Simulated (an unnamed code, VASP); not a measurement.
# One calculation of SnSe, two programs

File POSCAR:

```
SnSe
1.0
    0.0000000000      2.9120497591      2.9120497591
    2.9120497591      0.0000000000      2.9120497591
    2.9120497591      2.9120497591      0.0000000000
Sn Se
1 1
Direct
    0.0000000000      0.0000000000      0.0000000000
    0.5000000000      0.5000000000      0.5000000000
```

INCAR.step1

```
SYSTEM = SnSe
ALGO = Normal ; EDIFF = 1E-5
ENCUT = 450 ; GGA = PE
GGA_COMPAT = .FALSE. ; ISIF = 2
ISMEAR = -1 ; KPAR = 8
LASPH = .TRUE. ; LREAL = .FALSE.
LWAVE = .TRUE. ; NBANDS = 17
NELM = 120 ; PREC = Accurate
SIGMA = 0.02
```

Contents of INCAR.step2:

```
SYSTEM = SnSe
ALGO = Normal ; EDIFF = 1E-6
ENCUT = 450 ; GGA = PE
GGA_COMPAT = .FALSE. ; HFSCREEN = 0.2079
ISIF = 2 ; ISMEAR = -1
ISTART = 1 ; KPAR = 8
LASPH = .TRUE. ; LCHARG = .TRUE.
LHFCALC = .TRUE. ; LREAL = .FALSE.
LVHAR = .TRUE. ; LWAVE = .FALSE.
NBANDS = 17 ; NELM = 120
PREC = Accurate ; PRECFOCK = Normal
SIGMA = 0.02
```

File KPOINTS:

```
k-points
0
G
  6 6 6
  0 0 0
```

Input for the unnamed code:

```yaml
crystal:
  lattice:
    - [0.0, 2.9120497591, 2.9120497591]
    - [2.9120497591, 0.0, 2.9120497591]
    - [2.9120497591, 2.9120497591, 0.0]
  atoms:
    - { symbol: Sn, position: [0.0, 0.0, 0.0] }
    - { symbol: Se, position: [0.5, 0.5, 0.5] }
kpoints:
  mp_grid: { grid: [6, 6, 6] }
  band_path:
    path:
      - [0.0, 0.0, 0.0]
      - [0.5, 0.0, 0.5]
      - [0.625, 0.25, 0.625]
      - [0.375, 0.375, 0.75]
      - [0.5, 0.5, 0.5]
      - [0.5, 0.25, 0.75]
      - [0.5, 0.475, 0.525]
      - [-0.068034, -0.067708, -0.495524]
      - [-0.07137, -0.041341, 0.473877]
    npoints: 1
hamiltonian:
  xc: hse06
scf:
  occupations: { method: fermi_dirac, width: 0.02 }
  n_extra_bands: 4
output:
  forces: true
  stress: true
  eigenvalues: true
  write_density: true
  write_potential: true
  elf: true
  volumetric_format: npy
```

Change from the starting cell: hydrostatic strain -3.0%.

Alike in both runs: task single point; functional HSE06; k mesh 6 × 6 × 6; occupations fermi-dirac, width 0.02 eV; no spin polarisation.

|  | VASP | unnamed code |
| --- | --- | --- |
| version | VASP 6.6.1 | unnamed code |
| potentials or method | VASP PAW PBE potentials, release 64 (Sn_d, Se) | plane waves, PAW |
| plane-wave cutoff (eV) | 450 | 420 |
| valence electrons in the cell | 20 | 30 |

|  | VASP | unnamed code | unnamed code less VASP |
| --- | --- | --- | --- |
| gap on the k mesh at the Fermi level (eV) | 0.95 | 0.96 | +0.009 |
| pressure (GPa) | 5.6 | 5.7 | +0.05 |

The functional is the same, so the differences come from potentials, cutoffs and numerics. VASP's potentials hold 20 valence electrons a cell and the unnamed code's 30, so a difference there can come from the potentials and not from the codes. The unnamed code's warnings: stress exchange threshold loose, stress scf threshold loose.

Cost of the runs:

- unnamed code: 34 s of wall time on 1 NVIDIA H100 GPU, with 2 threads of an AMD EPYC 7R13 (Zen 3).

Each run was timed once on a host shared with other jobs, which can slow it. A run may also have computed things that aren't shown. The unnamed code was a development build.
